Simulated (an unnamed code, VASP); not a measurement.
# Cu2Sn in VASP and in the unnamed code

Contents of INCAR:

```
SYSTEM = Cu2Sn
PREC = Accurate
ENCUT = 600
EDIFF = 1E-6
ISMEAR = 0
SIGMA = 0.1
LREAL = .FALSE.
LASPH = .TRUE.
NELM = 80
ALGO = Fast
ISIF = 3
LWAVE = .FALSE.
LCHARG = .FALSE.
GGA = PE
IBRION = 2
NSW = 100
EDIFFG = -0.01
```

The input KPOINTS:

```
Automatic mesh
0
G
  12 12 4
  0 0 0
```

The input POSCAR:

```
Cu2Sn
1.0
    3.7581573401      0.0000000000      0.0000000000
   -1.8790786701      3.2546597280      0.0000000000
    0.0000000000      0.0000000000      9.5984371128
Cu Sn
4 2
Direct
    0.3333333333      0.6666666667      0.4320719137
    0.6666666667      0.3333333333      0.3109811135
    0.3333333333      0.6666666667      0.6890188865
    0.6666666667      0.3333333333      0.5679280863
    0.0000000000      0.0000000000      0.8435049204
    0.0000000000      0.0000000000      0.1564950796
```

Input for the unnamed code:

```yaml
crystal:
  lattice:
    - [3.7581573401, 0.0, 0.0]
    - [-1.8790786701, 3.254659728, 0.0]
    - [0.0, 0.0, 9.5984371128]
  atoms:
    - { symbol: Cu, position: [0.3333333333, 0.6666666667, 0.4320719137] }
    - { symbol: Cu, position: [0.6666666667, 0.3333333333, 0.3109811135] }
    - { symbol: Cu, position: [0.3333333333, 0.6666666667, 0.6890188865] }
    - { symbol: Cu, position: [0.6666666667, 0.3333333333, 0.5679280863] }
    - { symbol: Sn, position: [0.0, 0.0, 0.8435049204] }
    - { symbol: Sn, position: [0.0, 0.0, 0.1564950796] }
basis:
  ecutwfc: 420
kpoints:
  mp_grid: { grid: [12, 12, 4] }
hamiltonian:
  xc: pbe
scf:
  occupations: { method: gaussian, width: 0.1 }
output:
  forces: true
  stress: true
  eigenvalues: true
  write_density: true
  write_potential: true
  elf: true
  volumetric_format: npy
relax:
  adjacent_minimum: "off"
  f_tol: 0.01
  max_steps: 80
  cell: { stress_tol: 0.05 }
```

Alike in both runs: task relaxation of cell and atoms; functional PBE; k mesh 12 × 12 × 4; occupations gaussian, width 0.1 eV; no spin polarisation.

```csv
,VASP,unnamed code
version,VASP 6.6.1,unnamed code
potentials or method,"VASP PAW PBE potentials, release 64 (Cu, Sn_d)","scalar-relativistic, plane waves, PAW"
plane-wave cutoff (eV),600,420
valence electrons in the cell,72,104
```

```tsv
	VASP	unnamed code	unnamed code less VASP
gap on the k mesh at the Fermi level, each at its own relaxed structure (eV)	none	none	-
relaxed volume (Å³/atom)	19.73	19.70	-0.029
relaxed length of the cell vector where the two differ most in proportion (Å)	9.288	9.260	-0.0277
```

A gap of «none» marks a metal or a gap that the smearing closes. VASP's potentials hold 72 valence electrons a cell and the unnamed code's 104, so a difference there can come from the potentials and not from the codes.

Time and hardware:

- unnamed code: 104 s of wall time on 1 thread of an Intel Xeon 6975P-C (Granite Rapids), started by `dft run input.yaml --threads 1 --pin off --max-ram 2560MiB --backend cpu --events-out ev --progress --plain --runs-dir out`.

Each time is that of a single run on a host shared with other jobs, which can slow it. The unnamed code's time covers its whole relaxation, of 7 steps. The unnamed code was a development build. These times show the scale of the cost.
